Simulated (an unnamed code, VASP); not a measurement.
Two plane-wave programs on Ti3Al4Ni

```
Ti Al Ni
1.0
     5.83551    0.00000    0.00000
     0.00000    5.83551    0.00000
     0.00000    0.00000    3.59195
Ti Al Ni
3 4 1
Direct
  0.00000 0.00000 0.50000
  0.00000 0.50000 0.50000
  0.50000 0.00000 0.50000
  0.73053 0.73053 0.00000
  0.73053 0.26947 0.00000
  0.26947 0.73053 0.00000
  0.26947 0.26947 0.00000
  0.50000 0.50000 0.50000
```

Alike in both runs: task relaxation of cell and atoms; functional PBE; k mesh 4 × 4 × 6; occupations gaussian, width 0.1 eV; no spin polarisation.

|  | VASP | unnamed code |
| --- | --- | --- |
| version | VASP 6.6.1 | unnamed code |
| potentials or method | VASP PAW PBE potentials, release 64 (Ti_sv, Al, Ni) | scalar-relativistic, plane waves, PAW |
| plane-wave cutoff (eV) | 550 | 420 |
| valence electrons in the cell | 58 | 66 |

```tsv
	VASP	unnamed code	unnamed code less VASP
gap on the k mesh at the Fermi level, each at its own relaxed structure (eV)	none	none	-
relaxed volume (Å³/atom)	15.29	15.29	0.000
relaxed length of the cell vector where the two differ most in proportion (Å)	5.836	5.836	0.0000
```

A gap of «none» marks a metal or a gap that the smearing closes. VASP's potentials hold 58 valence electrons a cell and the unnamed code's 66, so a difference there can come from the potentials and not from the codes.

Noted on VASP's run: the relaxation stopped at its first step, so nothing moved.

Cost of the runs:

- unnamed code: 19 s of wall time on 1 thread of an Arm Neoverse V2, started by `dft run input.yaml --threads 1 --pin off --max-ram 2560MiB --backend cpu --events-out ev --progress --plain --runs-dir out`.

Each time is that of a single run on a host shared with other jobs, which can slow it. The unnamed code's time covers its whole relaxation, of 2 steps. The unnamed code was a development build. These times show the scale of the cost.
